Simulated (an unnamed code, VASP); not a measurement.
Sb: VASP beside the unnamed code

Contents of POSCAR:

```
Sb
1.0
    3.0810000000      0.0000000000      0.0000000000
    0.0000000000      3.0810000000      0.0000000000
    0.0000000000      0.0000000000      3.3180000000
Sb
1
Direct
    0.0000000000      0.0000000000      0.0000000000
```

The input INCAR.step1:

```
PREC     = Accurate       # precision mode
ENCUT    = 520            # plane-wave cutoff, eV
ISMEAR   = 0              # smearing method
SIGMA    = 0.15           # smearing width, eV
LREAL    = False          # projectors in reciprocal space
LASPH    = True           # aspherical terms in the spheres
NELM     = 80             # most SCF steps
NBANDS   = 8              # bands
GGA      = PE             # functional
ALGO     = Normal         # electronic algorithm
EDIFF    = 1E-4           # SCF threshold, eV
LWAVE    = True           # write WAVECAR
LCHARG   = False          # write CHGCAR
```

Contents of INCAR.step2:

```
PREC     = Accurate       # precision mode
ENCUT    = 520            # plane-wave cutoff, eV
EDIFF    = 1E-7           # SCF threshold, eV
ISMEAR   = 0              # smearing method
SIGMA    = 0.15           # smearing width, eV
LREAL    = False          # projectors in reciprocal space
LASPH    = True           # aspherical terms in the spheres
NELM     = 80             # most SCF steps
ALGO     = Normal         # electronic algorithm
ISIF     = 2              # what is computed and relaxed
LWAVE    = False          # write WAVECAR
LCHARG   = True           # write CHGCAR
METAGGA  = R2SCAN         # meta-GGA
LMIXTAU  = True         
LELF     = True           # ELF
LVHAR    = True         
NBANDS   = 8              # bands
ISTART   = 1
```

File KPOINTS:

```
regular mesh
0
Gamma
  16 16 16
```

Input for the unnamed code:

```yaml
crystal:
  lattice:
    - [3.081, 0.0, 0.0]
    - [0.0, 3.081, 0.0]
    - [0.0, 0.0, 3.318]
  atoms:
    - { symbol: Sb, position: [0.0, 0.0, 0.0] }
basis:
  ecutwfc: 500
kpoints:
  mp_grid: { grid: [16, 16, 16] }
hamiltonian:
  xc: r2scan
scf:
  occupations: { method: gaussian, width: 0.15 }
output:
  forces: true
  stress: true
  eigenvalues: true
```

Change from the starting cell: strain -0.025 along x and y, +0.050 along z, atoms carried along.

Alike in both runs: task single point; functional r2SCAN; k mesh 16 × 16 × 16; occupations gaussian, width 0.15 eV; no spin polarisation.

|  | VASP | unnamed code |
| --- | --- | --- |
| version | VASP 6.6.1 | unnamed code |
| potentials or method | VASP PAW PBE potentials, release 64 (Sb) | scalar-relativistic, plane waves, PAW |
| plane-wave cutoff (eV) | 520 | 500 |
| valence electrons in the cell | 5 | 15 |

VASP gave:

```
gap on the k mesh at the Fermi level (eV)                     : none
pressure (GPa)                                                : -3.0
traceless stress, the component that is largest in VASP (GPa) : -4.30
```

Question: Which values does the unnamed code return?

Answer: gap on the k mesh at the Fermi level (eV): none; pressure (GPa): -3.0; traceless stress, the component that is largest in VASP (GPa): -4.28.

VASP's potentials were made for PBE, not for r2SCAN. A gap of «none» marks a metal or a gap that the smearing closes. VASP's potentials hold 5 valence electrons a cell and the unnamed code's 15, so a difference there can come from the potentials and not from the codes.

Neither program's run includes spin-orbit coupling.

Run times:

- unnamed code: 16 s of wall time on 1 thread of a virtual AMD Turin (Zen 5), started by `dft run input.yaml --threads 1 --pin off --max-ram 2560MiB --backend cpu --events-out ev --progress --plain --runs-dir out`.

Each run was timed once on a host shared with other jobs, which can slow it. A time includes anything else that the run computed. The unnamed code was a development build.
